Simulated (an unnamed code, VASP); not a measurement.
# AlP in VASP and in the unnamed code

```
Al P
1.0
     0.00000    2.43462    2.43462
     2.43462    0.00000    2.43462
     2.43462    2.43462    0.00000
Al P
1 1
Direct
  0.00000 0.00000 0.00000
  0.75000 0.75000 0.75000
```

Change from the starting cell: species swapped into the SiC type (F-43m, No. 216).

Alike in both runs: task relaxation of cell and atoms; functional PBE; k mesh 7 × 7 × 7; occupations gaussian, width 0.2 eV; no spin polarisation.

|  | VASP | unnamed code |
| --- | --- | --- |
| version | VASP 6.6.1 | unnamed code |
| potentials or method | VASP PAW PBE potentials, release 64 (Al, P), cutoff 500 eV | scalar-relativistic, plane waves, PAW |
| valence electrons in the cell | 8 | 8 |

```csv
,VASP,unnamed code,unnamed code less VASP
"gap on the k mesh at the Fermi level, each at its own relaxed structure (eV)",1.76,1.74,-0.018
relaxed volume (Å³/atom),20.97,20.71,-0.255
relaxed cell length with the largest relative difference (Å),3.900,3.884,-0.0159
```

Noted on VASP's run: the volume moved by over 15 %.

Cost of the runs:

- unnamed code: 3 s of wall time on 1 thread of an AMD EPYC 9B14 (Zen 4), started by `dft run input.yaml --threads 1 --pin off --max-ram 2560MiB --backend cpu --events-out ev --progress --plain --runs-dir out`.

Each time is that of a single run on a host shared with other jobs, which can slow it. The unnamed code's time covers its whole relaxation, of 6 steps. The unnamed code was a development build.
